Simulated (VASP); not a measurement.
Input of a VASP 6.6.1 run:

INCAR

```
ALGO     = Normal         # electronic algorithm
EDIFF    = 1E-8           # SCF threshold, eV
ENCUT    = 520            # plane-wave cutoff, eV
ISIF     = 2              # what is computed and relaxed
ISMEAR   = -1             # smearing method
LASPH    = True           # aspherical terms in the spheres
LCHARG   = False          # write CHGCAR
LEFG     = True         
LREAL    = False          # projectors in reciprocal space
LWAVE    = False          # write WAVECAR
NBANDS   = 16             # bands
NELM     = 60             # most SCF steps
PREC     = Accurate       # precision mode
SIGMA    = 0.08           # smearing width, eV
```

Contents of KPOINTS:

```
k-points
0
Gamma
  10 10 10
```

File POSCAR:

```
LaTe
1.0
    0.0000000000      3.2002607894      3.2002607894
    3.2002607894      0.0000000000      3.2002607894
    3.2002607894      3.2002607894      0.0000000000
La Te
1 1
Direct
    0.0000000000      0.0000000000      0.0000000000
    0.5000000000      0.5000000000      0.5000000000
```

Potentials or basis: VASP PAW LDA potentials, release 64 (La, Te).

Run with:

```sh
$ cat potpaw_LDA.64/La/POTCAR potpaw_LDA.64/Te/POTCAR > POTCAR
$ mpirun -np 1 vasp_std > vasp.out
```

(1) Estimate the band gap on the k mesh.

(2) Estimate the pressure.

Answers

(1) zero (an odd number of electrons rules out a gap without spin polarisation).

(2) -1.6 GPa.

Caveat: spin-orbit coupling is left out, which moves the levels of the heavy elements; an odd number of electrons without spin polarisation forces a metal; a magnetic or distorted state may lie lower.

Cost: the VASP run behind this (2 atoms in its input) needed 1.8 min of wall time on one MPI rank of Intel Xeon 8481C. The host was shared with other jobs, which can slow a run.
